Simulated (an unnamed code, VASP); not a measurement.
Si in VASP and in the unnamed code

```
CELL_PARAMETERS angstrom
4.66594 -2.49557 0.00000
4.66594 2.49557 0.00000
0.00000 0.00000 5.46084
ATOMIC_POSITIONS crystal
Si 0.50000 0.50000 0.77051
Si 0.50000 0.50000 0.22949
Si 0.00000 0.00000 0.27051
Si 0.00000 0.00000 0.72949
Si 0.72622 0.72622 0.50000
Si 0.22622 0.22622 0.00000
Si 0.27378 0.27378 0.50000
Si 0.77378 0.77378 0.00000
```

Change from the starting cell: strain +0.025 along x and y, +0.025 along z, atoms carried along.

Alike in both runs: task single point; functional LDA; k mesh 10 × 10 × 8; occupations gaussian, width 0.15 eV; no spin polarisation.

```csv
,VASP,unnamed code
version,VASP 6.6.1,unnamed code
potentials or method,"VASP PAW LDA potentials, release 64 (Si)","scalar-relativistic, plane waves, PAW"
plane-wave cutoff (eV),520,420
valence electrons in the cell,32,32
```

The unnamed code gave:

| Item | Value |
| --- | --- |
| gap on the k mesh at the Fermi level (eV) | none |
| pressure (GPa) | -7.4 |
| traceless stress, the component that is largest in VASP (GPa) | 0.75 |
| rms of the force components (eV/Å) | 0.047 |

Problem. Estimate VASP's values.

Solution. gap on the k mesh at the Fermi level (eV): none; pressure (GPa): -7.4; traceless stress, the component that is largest in VASP (GPa): 0.74; rms of the force components (eV/Å): 0.047.

LDA's correlation is that of Perdew and Zunger in VASP and of Perdew and Wang (1992) in the unnamed code. Atom by atom the forces differ by 0.001 eV/Å (rms over components). A gap of «none» marks a metal or a gap that the smearing closes.

Cost of the runs:

|  | VASP | unnamed code |
| --- | --- | --- |
| wall time | not given | 16 s |
| run on | 1 core | 2 threads |
| processor | Intel Xeon 8259CL | virtual AMD Turin (Zen 5) |
| launch command | `mpirun -np 1 vasp_std > vasp.out` | `dft run input.yaml --threads 2 --pin off --max-ram 5120MiB --backend cpu --events-out ev --progress --plain --runs-dir out` |

Each run was timed once on a host shared with other jobs, which can slow it. A time includes anything else that the run computed. The unnamed code was a development build. These times show the scale of the cost.
